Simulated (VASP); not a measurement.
ZnO, 4 atoms in the cell. It takes space group P6_3mc (No. 186, hexagonal). Conventional cell: a = 3.249 Å, b = 3.249 Å, c = 5.206 Å, α = 90.00°, β = 90.00°, γ = 120.00°. Within 2.6 Å of Zn (site symmetry 3m) lie 4 O at 1.97 to 1.98 Å. Within 2.6 Å of O (site symmetry 3m) lie 4 Zn at 1.97 to 1.98 Å. 

* Program: VASP 6.6.1
* Task: single point
* Functional: PBE
* Potentials or basis: VASP PAW PBE potentials, release 64 (Zn, O_h)
* Cutoff: 1340 eV
* k mesh: 9 × 9 × 5
* Occupations: gaussian, width 0.02 eV
* Spin: no spin polarisation
* Dipole correction: no
* Further INCAR settings: ALGO = Normal; EDIFF = 1e-06; NBANDS = 26

Potentials or basis: VASP PAW PBE potentials, release 64 (Zn, O_h).

Run with:

```console
$ cat potpaw_PBE.64/Zn/POTCAR potpaw_PBE.64/O_h/POTCAR > POTCAR
$ mpirun -np 1 vasp_std > vasp.out
```

Hardware: 1 thread of Intel(R) Xeon(R) 6975P-C (Granite Rapids), on a shared host.

**Question.** Estimate the wall time of this run.

**Answer.** Wall time 82 s on 1 thread of Intel(R) Xeon(R) 6975P-C (Granite Rapids), with other jobs on the host, peak memory 0.4 GiB. Counts: scf iterations 15, k points 36.
